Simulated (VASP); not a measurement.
# CdSiN2 (P-4m2) in VASP: further runs

CdSiN2 is run at these levels: r2SCAN, PBE; tasks: single point.

Everything below comes from runs of VASP 6.6.1. Logs are shortened: lines on timing, memory, paths and dates and some standing lists are left out, and cuts for length are marked.

### Step 1. The cell of the first run

It takes space group P-4m2 (No. 115, tetragonal). Conventional cell: a = 3.034 Å, b = 3.034 Å, c = 5.110 Å, α = 90.00°, β = 90.00°, γ = 90.00°. Cd (site symmetry -4m2) has 4 N at 2.23 Å within 2.9 Å. Within 2.4 Å of N (site symmetry 2mm) lie 2 Si at 1.77 Å and 2 Cd at 2.23 Å. Si (site symmetry -4m2) has 4 N at 1.77 Å within 2.4 Å.

### Step 2. Single point, r2SCAN

File POSCAR:

```
CdSiN2
1.0
    3.0339884445      0.0000000000      0.0000000000
    0.0000000000      3.0339884445      0.0000000000
    0.0000000000      0.0000000000      5.1102333328
Cd N Si
1 2 1
Direct
    0.0000000000      0.0000000000      0.0000000000
    0.0000000000      0.5000000000      0.3197391373
    0.5000000000      0.0000000000      0.6802608627
    0.5000000000      0.5000000000      0.5000000000
```

File INCAR.step1:

```
ALGO = Normal
EDIFF = 1E-5
ENCUT = 660
GGA = PE
GGA_COMPAT = False
ISMEAR = 0
LASPH = True
LCHARG = False
LREAL = False
LWAVE = True
NBANDS = 21
NELM = 120
PREC = Accurate
SIGMA = 0.01
```

File INCAR.step2:

```
ALGO = Normal
EDIFF = 1E-6
ENCUT = 660
GGA_COMPAT = False
ISIF = 2
ISMEAR = 0
ISTART = 1
LASPH = True
LCHARG = False
LMIXTAU = True
LREAL = False
LWAVE = False
METAGGA = R2SCAN
NBANDS = 21
NELM = 120
PREC = Accurate
SIGMA = 0.01
```

File KPOINTS:

```
k-points
0
Gamma
  4 4 2
```

Potentials or basis: VASP PAW PBE potentials, release 64 (Cd, N, Si).

Run with:

```bash
$ cat potpaw_PBE.64/Cd/POTCAR potpaw_PBE.64/N/POTCAR potpaw_PBE.64/Si/POTCAR > POTCAR
$ cp INCAR.step1 INCAR
$ mpirun -np 1 vasp_std > vasp.out
$ cp INCAR.step2 INCAR
$ mpirun -np 1 vasp_std > vasp.out
```

OUTCAR:

```text
EDIFF = 1E-6
   ENCUT = 660
   ISIF = 2
   ISMEAR = 0
   ISTART = 1
   LASPH = True
   LREAL = False
   METAGGA = R2SCAN
   NELM = 120
   PREC = Accurate

 ion  position               nearest neighbor table
   1  0.000  0.000  0.000-   2 2.23   3 2.23   2 2.23   3 2.23   4 3.34   4 3.34   4 3.34   4 3.34
                             4 3.34   4 3.34   4 3.34   4 3.34
   2  0.000  0.500  0.320-   4 1.77   4 1.77   1 2.23   1 2.23
   3  0.500  0.000  0.680-   4 1.77   4 1.77   1 2.23   1 2.23
   4  0.500  0.500  0.500-   2 1.77   3 1.77   3 1.77   2 1.77   1 3.34   1 3.34   1 3.34   1 3.34
                             1 3.34   1 3.34   1 3.34   1 3.34

  LATTYP: Found a simple tetragonal cell.
 ALAT       =     3.0339884445
 C/A-ratio  =     1.6843285419

  Lattice vectors:

 A1 = (   3.0339884445,   0.0000000000,   0.0000000000)
 A2 = (   0.0000000000,   3.0339884445,   0.0000000000)
 A3 = (   0.0000000000,   0.0000000000,   5.1102333328)

Analysis of symmetry for initial positions (statically):
=====================================================================
 Subroutine PRICEL returns:
 Original cell was already a primitive cell.

 Routine SETGRP: Setting up the symmetry group for a
 simple tetragonal supercell.

 Subroutine GETGRP returns: Found  8 space group operations
 (whereof  8 operations were pure point group operations)
 out of a pool of 16 trial point group operations.

The static configuration has the point symmetry D_2d.

Analysis of symmetry for dynamics (positions and initial velocities):
=====================================================================
 Subroutine PRICEL returns:
 Original cell was already a primitive cell.

 Routine SETGRP: Setting up the symmetry group for a
 simple tetragonal supercell.

 Subroutine GETGRP returns: Found  8 space group operations
 (whereof  8 operations were pure point group operations)
 out of a pool of 16 trial point group operations.

The dynamic configuration has the point symmetry D_2d.

 Subroutine INISYM returns: Found  8 space group operations
 (whereof  8 operations are pure point group operations),
 and found     1 'primitive' translations

----------------------------------------------------------------------------------------

                                     Primitive cell

  volume of cell :      47.0401

  direct lattice vectors                    reciprocal lattice vectors
     3.033988444  0.000000000  0.000000000     0.329599146  0.000000000  0.000000000
     0.000000000  3.033988444  0.000000000     0.000000000  0.329599146  0.000000000
     0.000000000  0.000000000  5.110233333     0.000000000  0.000000000  0.195685781

  length of vectors
     3.033988444  3.033988444  5.110233333     0.329599146  0.329599146  0.195685781

  position of ions in fractional coordinates (direct lattice)
     0.000000000  0.000000000  0.000000000
     0.000000000  0.500000000  0.319739137
     0.500000000  0.000000000  0.680260863
     0.500000000  0.500000000  0.500000000

  ion indices of the primitive-cell ions
   primitive index   ion index
                 1           1
                 2           2
                 3           3
                 4           4

----------------------------------------------------------------------------------------

 KPOINTS: k-points

Automatic generation of k-mesh.
 Grid dimensions read from file:
 generate k-points for:    4    4    2

 Generating k-lattice:

  Cartesian coordinates                     Fractional coordinates (reciprocal lattice)
     0.082399786  0.000000000  0.000000000     0.250000000  0.000000000  0.000000000
     0.000000000  0.082399786  0.000000000     0.000000000  0.250000000  0.000000000
     0.000000000  0.000000000  0.097842890     0.000000000  0.000000000  0.500000000

  Length of vectors
     0.082399786  0.082399786  0.097842890

  Shift w.r.t. Gamma in fractional coordinates (k-lattice)
     0.000000000  0.000000000  0.000000000

 Subroutine IBZKPT returns following result:
 ===========================================

 Found     12 irreducible k-points:

 Following reciprocal coordinates:
            Coordinates               Weight
  0.000000  0.000000  0.000000      1.000000
  0.250000  0.000000  0.000000      4.000000
  0.500000  0.000000  0.000000      2.000000
  0.250000  0.250000  0.000000      4.000000
  0.500000  0.250000  0.000000      4.000000
  0.500000  0.500000  0.000000      1.000000
  0.000000  0.000000  0.500000      1.000000
  0.250000  0.000000  0.500000      4.000000
  0.500000  0.000000  0.500000      2.000000
  0.250000  0.250000  0.500000      4.000000
  0.500000  0.250000  0.500000      4.000000
  0.500000  0.500000  0.500000      1.000000
   k-points           NKPTS =     12   k-points in BZ     NKDIM =     12   number of bands    NBANDS=     21
   number of dos      NEDOS =    301   number of ions     NIONS =      4
   total plane-waves  NPLWV =  37632
   dimension x,y,z NGX =    28 NGY =   28 NGZ =   48
   dimension x,y,z NGXF=    56 NGYF=   56 NGZF=   96
   ions per type =               1   2   1
   NGX,Y,Z   is equivalent  to a cutoff of  15.34, 15.34, 15.62 a.u.
   NGXF,Y,Z  is equivalent  to a cutoff of  30.68, 30.68, 31.23 a.u.
 SYSTEM =  unknown system
   PREC   = accura    normal or accurate (medium, high low for compatibility)
   ISTART =      1    job   : 0-new  1-cont  2-samecut
   ICHARG =      0    charge: 1-file 2-atom 10-const
   ISPIN  =      1    spin polarized calculation?
   LNONCOLLINEAR =      F non collinear calculations
   LSORBIT =      F    spin-orbit coupling
   LASPH  =      T    aspherical Exc in radial PAW
   ENCUT  =  660.0 eV  48.51 Ry    6.96 a.u.   6.36  6.36 10.70*2*pi/ulx,y,z
   NELM   =    120;   NELMIN=  2; NELMDL=  0     # of ELM steps
   EDIFF  = 0.1E-05   stopping-criterion for ELM
   LREAL  =      F    real-space projection
   EDIFFG = 0.1E-04   stopping-criterion for IOM
   NSW    =      0    number of steps for IOM
   IBRION =     -1    ionic relax: 0-MD 1-quasi-New 2-CG
   NFREE  =      0    steps in history (QN), initial steepest desc. (CG)
   ISIF   =      2    stress and relaxation
   ISYM   =      2    0-nonsym 1-usesym 2-fastsym
   POTIM  = 0.5000    time-step for ionic-motion
   TEBEG  =    0.0;   TEEND  =   0.0 temperature during run
   PSTRESS=    0.0 pullay stress
   NELECT =      26.0000    total number of electrons
   NUPDOWN=      -1.0000    fix difference up-down
   EMIN   =  10.00;   EMAX   =-10.00  energy-range for DOS
   EFERMI =   0.00;   METHOD = LEGACY
   ISMEAR =     0;   SIGMA  =   0.01  broadening in eV -4-tet -1-fermi 0-gaus
   EFERMI_NEDOS =   21; number of points for ismear=-14 and -15
   IALGO  =     38    algorithm
   IMIX   =      4    mixing-type and parameters
     AMIX     =   0.40;   BMIX     =  1.00
     AMIX_MAG =   1.60;   BMIX_MAG =  1.00
  volume/ion in A,a.u.               =      11.76        79.36
  Fermi-wavevector in a.u.,A,eV,Ry     =   1.343517  2.538879 24.559023  1.805037
  Thomas-Fermi vector in A             =   2.471584
   LORBIT       =      0    0 simple, 1 ext, 2 COOP (PROOUT), +10 PAW based schemes
   METAGGA = R2SCAN    functional components
   LHFCALC =     F    Hartree Fock is set to
   AEXX    =    0.0000 exact exchange contribution
   IVDW    =     0    specifies the selected vdW correction
   LEPSILON=     F    determine dielectric tensor
   LRPA    =     F    only Hartree local field effects (RPA)
 non-spin polarized calculation
 Gauss-broadening in eV      SIGMA  =   0.01
  energy-cutoff  :      660.00
  volume of cell :       47.04
 maximum number of plane-waves:      1829
 NGX is ok and might be reduce to    28
   NGX = 13   NGY = 13   NGZ = 21

 number of electron      26.0000000 magnetization

 Free energy of the ion-electron system (eV)
  ---------------------------------------------------
  ext. energy  EPLUGINS =         0.00000000
  ---------------------------------------------------
  free energy    TOTEN  =       -49.32932241 eV

  energy without entropy =      -49.32932241  energy(sigma->0) =      -49.32932241

 E-fermi :   5.0957     XC(G=0): -12.0659

 val. band max:        5.0387908397   @ k =   0.5000   0.0000   0.5000
 cond. band min:       6.5830044365   @ k =   0.0000   0.0000   0.0000
 fundamental gap:      1.5442135968
 Fermi energy:         5.0956960848

 k-point     1 :       0.0000    0.0000    0.0000
  band No.  band energies     occupation
      1     -12.7902      2.00000
      2      -9.8179      2.00000
      3      -3.8149      2.00000
      4      -3.4035      2.00000
      5      -2.8820      2.00000
      6      -2.8820      2.00000
[... 13 lines left out ...]
     20      16.9194      0.00000
     21      19.7428      0.00000

 k-point     2 :       0.2500    0.0000    0.0000
  band No.  band energies     occupation
      1     -12.1577      2.00000
      2      -9.8512      2.00000
      3      -3.7282      2.00000
      4      -3.4332      2.00000
      5      -2.9373      2.00000
      6      -2.8315      2.00000
[... 13 lines left out ...]
     20      16.8685      0.00000
     21      19.5482      0.00000

 k-point     3 :       0.5000    0.0000    0.0000
  band No.  band energies     occupation
      1     -10.9776      2.00000
      2     -10.3884      2.00000
      3      -4.4896      2.00000
      4      -3.6887      2.00000
      5      -2.9740      2.00000
      6      -2.7677      2.00000
[... 13 lines left out ...]
     20      16.1761      0.00000
     21      19.8136      0.00000
[... 169 lines left out ...]
 k-point    11 :       0.5000    0.2500    0.5000
  band No.  band energies     occupation
      1     -10.5085      2.00000
      2     -10.1053      2.00000
      3      -3.6408      2.00000
      4      -3.1329      2.00000
      5      -3.0778      2.00000
      6      -2.8822      2.00000
[... 13 lines left out ...]
     20      17.4851      0.00000
     21      19.0100      0.00000

 k-point    12 :       0.5000    0.5000    0.5000
  band No.  band energies     occupation
      1      -9.8680      2.00000
      2      -9.8680      2.00000
      3      -3.8903      2.00000
      4      -3.7326      2.00000
      5      -2.9554      2.00000
      6      -2.9554      2.00000
[... 13 lines left out ...]
     20      15.3095      0.00000
     21      17.8522      0.00000

------------------------ aborting loop because EDIFF is reached ----------------------------------------

  FORCE on cell =-STRESS in cart. coord.  units (eV):
  Direction    XX          YY          ZZ          XY          YZ          ZX
  --------------------------------------------------------------------------------------
  -------------------------------------------------------------------------------------
  Total        0.2300736      0.2300736      0.2960713      0.0000000      0.0000000     -0.0000000
  in kB        7.8362604      7.8362604     10.0841288      0.0000000      0.0000000     -0.0000000
  external PRESSURE =       8.5855499 kB  Pullay stress =       0.0000000 kB

 VOLUME and BASIS-vectors are now :
 -----------------------------------------------------------------------------
  energy-cutoff  :      660.00
  volume of cell :       47.04
      direct lattice vectors                 reciprocal lattice vectors
     3.033988444  0.000000000  0.000000000     0.329599146  0.000000000  0.000000000
     0.000000000  3.033988444  0.000000000     0.000000000  0.329599146  0.000000000
     0.000000000  0.000000000  5.110233333     0.000000000  0.000000000  0.195685781

 POSITION                                       TOTAL-FORCE (eV/Angst)
 -----------------------------------------------------------------------------------
      0.00000      0.00000      0.00000         0.000000     -0.000000      0.000000
      0.00000      1.51699      1.63394        -0.000000     -0.000000      0.149281
      1.51699      0.00000      3.47629         0.000000     -0.000000     -0.149281
      1.51699      1.51699      2.55512         0.000000      0.000000      0.000000
 -----------------------------------------------------------------------------------
    total drift:                               -0.000000     -0.000000      0.000000

  FREE ENERGIE OF THE ION-ELECTRON SYSTEM (eV)
  ---------------------------------------------------
  free  energy   TOTEN  =       -49.3293224085 eV

  energy  without entropy=      -49.3293224085  energy(sigma->0) =      -49.32932241
```

It took 87 s on 1 thread of Intel Xeon 8481C, shared host; peak memory 0.2 GiB.

Results:

- Free energy: -49.3293 eV
- Pressure: 0.9 GPa
- Largest force: 0.149 eV/Å
- Band gap on the k mesh: 1.54 eV (least direct gap 1.58 eV)

Forces in eV/Å, atoms in the order of the input:
```
Cd   0.000  0.000  0.000
N    0.000  0.000  0.149
N    0.000  0.000 -0.149
Si   0.000  0.000  0.000
```

Caveat: the k points lie up to 0.61 Å⁻¹ apart; the PAW data sets were made with another functional, which shifts forces and pressure a little. A k mesh can miss the band edges.

### Step 3. Single point, PBE

File INCAR:

```
SYSTEM = CdSiN2
PREC = Accurate
ENCUT = 600
EDIFF = 1E-6
ISMEAR = 0
SIGMA = 0.01
LREAL = .FALSE.
LASPH = .TRUE.
NELM = 120
ALGO = Normal
ISIF = 2
LWAVE = .FALSE.
LCHARG = .TRUE.
GGA = PE
LELF = .TRUE.
LVHAR = .TRUE.
NBANDS = 21
GGA_COMPAT = .FALSE.
```

File KPOINTS:

```
regular mesh
0
G
  2 2 2
  0 0 0
```

POSCAR is that of step 2.

Potentials or basis: VASP PAW PBE potentials, release 64 (Cd, N, Si).

Run with:

```bash
$ cat potpaw_PBE.64/Cd/POTCAR potpaw_PBE.64/N/POTCAR potpaw_PBE.64/Si/POTCAR > POTCAR
$ mpirun -np 1 vasp_std > vasp.out
```

OUTCAR:

```text
SYSTEM = CdSiN2
   PREC = Accurate
   ENCUT = 600
   EDIFF = 1E-6
   ISMEAR = 0
   LREAL = .FALSE.
   LASPH = .TRUE.
   NELM = 120
   ISIF = 2
   GGA = PE

 ion  position               nearest neighbor table
   1  0.000  0.000  0.000-   2 2.23   3 2.23   2 2.23   3 2.23   4 3.34   4 3.34   4 3.34   4 3.34
                             4 3.34   4 3.34   4 3.34   4 3.34
   2  0.000  0.500  0.320-   4 1.77   4 1.77   1 2.23   1 2.23
   3  0.500  0.000  0.680-   4 1.77   4 1.77   1 2.23   1 2.23
   4  0.500  0.500  0.500-   2 1.77   3 1.77   3 1.77   2 1.77   1 3.34   1 3.34   1 3.34   1 3.34
                             1 3.34   1 3.34   1 3.34   1 3.34

  LATTYP: Found a simple tetragonal cell.
 ALAT       =     3.0339884445
 C/A-ratio  =     1.6843285419

  Lattice vectors:

 A1 = (   3.0339884445,   0.0000000000,   0.0000000000)
 A2 = (   0.0000000000,   3.0339884445,   0.0000000000)
 A3 = (   0.0000000000,   0.0000000000,   5.1102333328)

Analysis of symmetry for initial positions (statically):
=====================================================================
 Subroutine PRICEL returns:
 Original cell was already a primitive cell.

[... 154 lines left out ...]
 E-fermi :   5.4814     XC(G=0): -11.4083

 val. band max:        5.4110095593   @ k =   0.5000   0.0000   0.5000
 cond. band min:       6.4783882457   @ k =   0.0000   0.0000   0.0000
 fundamental gap:      1.0673786864
 Fermi energy:         5.4813921434

 k-point     1 :       0.0000    0.0000    0.0000
  band No.  band energies     occupation
      1     -11.6114      2.00000
      2      -8.6239      2.00000
      3      -3.3571      2.00000
      4      -3.0319      2.00000
      5      -2.4559      2.00000
      6      -2.4559      2.00000
[... 133 lines left out ...]
     20      14.7701      0.00000
     21      17.2896      0.00000

------------------------ aborting loop because EDIFF is reached ----------------------------------------

  FORCE on cell =-STRESS in cart. coord.  units (eV):
  Direction    XX          YY          ZZ          XY          YZ          ZX
  --------------------------------------------------------------------------------------
  -------------------------------------------------------------------------------------
  Total        2.9755362      2.9755362     -1.6688138      0.0000000      0.0000000      0.0000000
  in kB      101.3461468    101.3461468    -56.8394530      0.0000000      0.0000000      0.0000000
  external PRESSURE =      48.6176135 kB  Pullay stress =       0.0000000 kB

 VOLUME and BASIS-vectors are now :
 -----------------------------------------------------------------------------
  energy-cutoff  :      600.00
  volume of cell :       47.04
      direct lattice vectors                 reciprocal lattice vectors
     3.033988444  0.000000000  0.000000000     0.329599146  0.000000000  0.000000000
     0.000000000  3.033988444  0.000000000     0.000000000  0.329599146  0.000000000
     0.000000000  0.000000000  5.110233333     0.000000000  0.000000000  0.195685781

 POSITION                                       TOTAL-FORCE (eV/Angst)
 -----------------------------------------------------------------------------------
      0.00000      0.00000      0.00000         0.000000      0.000000      0.000000
      0.00000      1.51699      1.63394         0.000000     -0.000000      0.788224
      1.51699      0.00000      3.47629         0.000000     -0.000000     -0.788224
      1.51699      1.51699      2.55512         0.000000      0.000000      0.000000
 -----------------------------------------------------------------------------------
    total drift:                                0.000000      0.000000     -0.000000

  FREE ENERGIE OF THE ION-ELECTRON SYSTEM (eV)
  ---------------------------------------------------
  free  energy   TOTEN  =       -23.3741088075 eV

  energy  without entropy=      -23.3741088075  energy(sigma->0) =      -23.37410881
```

OSZICAR:

```text
N       E                     dE             d eps       ncg     rms          rms(c)
DAV:   1     0.177109615678E+03    0.17711E+03   -0.15342E+04   252   0.136E+03
DAV:   2    -0.181358742276E+02   -0.19525E+03   -0.18482E+03   282   0.326E+02
DAV:   3    -0.287483137302E+02   -0.10612E+02   -0.10549E+02   305   0.823E+01
DAV:   4    -0.288215582476E+02   -0.73245E-01   -0.73222E-01   287   0.707E+00
DAV:   5    -0.288220680263E+02   -0.50978E-03   -0.50975E-03   318   0.565E-01    0.159E+01
DAV:   6    -0.232311323267E+02    0.55909E+01   -0.12023E+01   367   0.497E+01    0.102E+01
DAV:   7    -0.234271762551E+02   -0.19604E+00   -0.35482E+00   287   0.142E+01    0.555E+00
DAV:   8    -0.233948494577E+02    0.32327E-01   -0.36239E-01   282   0.394E+00    0.167E+00
DAV:   9    -0.233742216058E+02    0.20628E-01   -0.87066E-02   302   0.239E+00    0.334E-01
DAV:  10    -0.233738865727E+02    0.33503E-03   -0.12238E-02   282   0.928E-01    0.169E-01
DAV:  11    -0.233740717438E+02   -0.18517E-03   -0.77679E-04   287   0.248E-01    0.766E-02
DAV:  12    -0.233741009429E+02   -0.29199E-04   -0.20289E-04   300   0.126E-01    0.253E-02
DAV:  13    -0.233741082383E+02   -0.72954E-05   -0.31903E-05   287   0.497E-02    0.650E-03
DAV:  14    -0.233741088075E+02   -0.56921E-06   -0.20961E-06   292   0.110E-02
   1 F= -.23374109E+02 E0= -.23374109E+02  d E =-.432199E-24
```

stdout:

```text
POSCAR found type information on POSCAR CdN Si
 POSCAR found :  3 types and       4 ions
 scaLAPACK will be used
 LDA part: xc-table for (Slater+PW92), standard interpolation
 POSCAR, INCAR and KPOINTS ok, starting setup
 FFT: planning ... GRIDC
 FFT: planning ... GRID_SOFT
 FFT: planning ... GRID
 WAVECAR not read
 entering main loop
```

Wall time 13 s (1 thread of Intel Xeon 8481C, shared host); peak memory 0.16 GiB.

Results:

| Item | Value |
| --- | --- |
| Free energy | -23.3741 eV |
| Pressure | 4.9 GPa |
| Largest force | 0.788 eV/Å |
| Band gap on the k mesh | 1.07 eV (least direct gap 1.11 eV) |

Forces on the atoms (eV/Å):
```
Cd   0.000  0.000  0.000
N    0.000  0.000  0.788
N    0.000  0.000 -0.788
Si   0.000  0.000  0.000
```

Levels at points of the mesh, in eV from the valence-band top:
```
           k point  band 10  band 11  band 12  band 13  band 14  band 15  band 16  band 17
(0.00, 0.00, 0.00)    -3.97    -2.56    -0.04    -0.04     1.07     4.24     6.21    10.63
(0.50, 0.00, 0.00)    -3.40    -3.22    -3.20    -0.10     3.98     5.20     5.30     9.30
(0.50, 0.50, 0.00)    -3.84    -2.60    -2.60    -1.69     2.74     2.74     6.44     7.07
(0.00, 0.00, 0.50)    -3.63    -3.63    -0.49    -0.49     3.55     3.94     4.15     8.11
(0.50, 0.00, 0.50)    -3.24    -1.95    -1.45     0.00     3.06     3.84     6.07     8.94
(0.50, 0.50, 0.50)    -4.25    -3.51    -3.51    -1.91     5.43     5.43     7.35     7.35
```

Caveat: the k points lie up to 1.04 Å⁻¹ apart, too coarse for converged energies, forces and pressures. A k mesh can miss the band edges.
